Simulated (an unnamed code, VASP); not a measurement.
## Two plane-wave programs on Ti2Co

INCAR

```
  PREC = Accurate
  ENCUT = 520
  EDIFF = 1E-6
  ISMEAR = 0
  SIGMA = 0.5
  LREAL = F
  LASPH = T
  NELM = 150
  ALGO = Normal
  ISIF = 2
  LWAVE = F
  LCHARG = T
  ISPIN = 2
  MAGMOM = 0 0 0 0 0.59 0.59
  LORBIT = 11
  LMAXMIX = 4
  GGA = PS
  LELF = T
  LVHAR = T
  NBANDS = 46
```

KPOINTS

```
Automatic mesh
0
Gamma
  10 10 10
```

Contents of POSCAR:

```
Ti2Co
1.0
    0.0000000000      3.3650000000      3.3650000000
    3.3650000000      0.0000000000      3.3650000000
    3.3650000000      3.3650000000      0.0000000000
Ti Co
4 2
Direct
    0.1250000000      0.1250000000      0.1250000000
    0.6250000000      0.1250000000      0.1250000000
    0.1250000000      0.1250000000      0.6250000000
    0.1250000000      0.6250000000      0.1250000000
    0.5000000000      0.5000000000      0.5000000000
    0.7500000000      0.7500000000      0.7500000000
```

Input for the unnamed code:

```yaml
crystal:
  lattice:
    - [0.0, 3.365, 3.365]
    - [3.365, 0.0, 3.365]
    - [3.365, 3.365, 0.0]
  atoms:
    - { symbol: Ti, position: [0.125, 0.125, 0.125] }
    - { symbol: Ti, position: [0.625, 0.125, 0.125] }
    - { symbol: Ti, position: [0.125, 0.125, 0.625] }
    - { symbol: Ti, position: [0.125, 0.625, 0.125] }
    - { symbol: Co, position: [0.5, 0.5, 0.5], spin: 0.59 }
    - { symbol: Co, position: [0.75, 0.75, 0.75], spin: 0.59 }
basis:
  ecutwfc: 420
kpoints:
  mp_grid: { grid: [10, 10, 10] }
hamiltonian:
  xc: pbesol
scf:
  occupations: { method: gaussian, width: 0.5 }
output:
  forces: true
  stress: true
  eigenvalues: true
  populations: true
magnetization:
  spin_polarized: true
```

Alike in both runs: task single point; functional PBEsol; k mesh 10 × 10 × 10; occupations gaussian, width 0.5 eV; collinear spin.

```csv
,VASP,unnamed code
version,VASP 6.6.1,unnamed code
potentials or method,"VASP PAW PBE potentials, release 64 (Ti_sv, Co)","scalar-relativistic, plane waves, PAW"
plane-wave cutoff (eV),520,420
valence electrons in the cell,66,82
```

The unnamed code gave:

```
gap on the k mesh at the Fermi level (eV) : none
pressure (GPa)                            : 16.9
net moment per atom (μB)                  : 0.00
```

Task: What did VASP give for the same quantities?

Result: gap on the k mesh at the Fermi level (eV): none; pressure (GPa): 17.1; net moment per atom (μB): 0.00.

VASP's potentials were made for PBE, not for PBEsol. A gap of «none» marks a metal or a gap that the smearing closes. The functional is the same, so the differences come from potentials, cutoffs and numerics. VASP's potentials hold 66 valence electrons a cell and the unnamed code's 82, so a difference there can come from the potentials and not from the codes. The unnamed code's warnings: seeded moment not kept.

Time and hardware:

- unnamed code: 94 s of wall time on 1 thread of an Intel Xeon Platinum 8259CL (Skylake/Cascade Lake), started by `dft run input.yaml --threads 1 --pin off --max-ram 2560MiB --backend cpu --events-out ev --progress --plain --runs-dir out`.

Each run was timed once on a host shared with other jobs, which can slow it. A time includes anything else that the run computed. The unnamed code was a development build. These times show the scale of the cost.
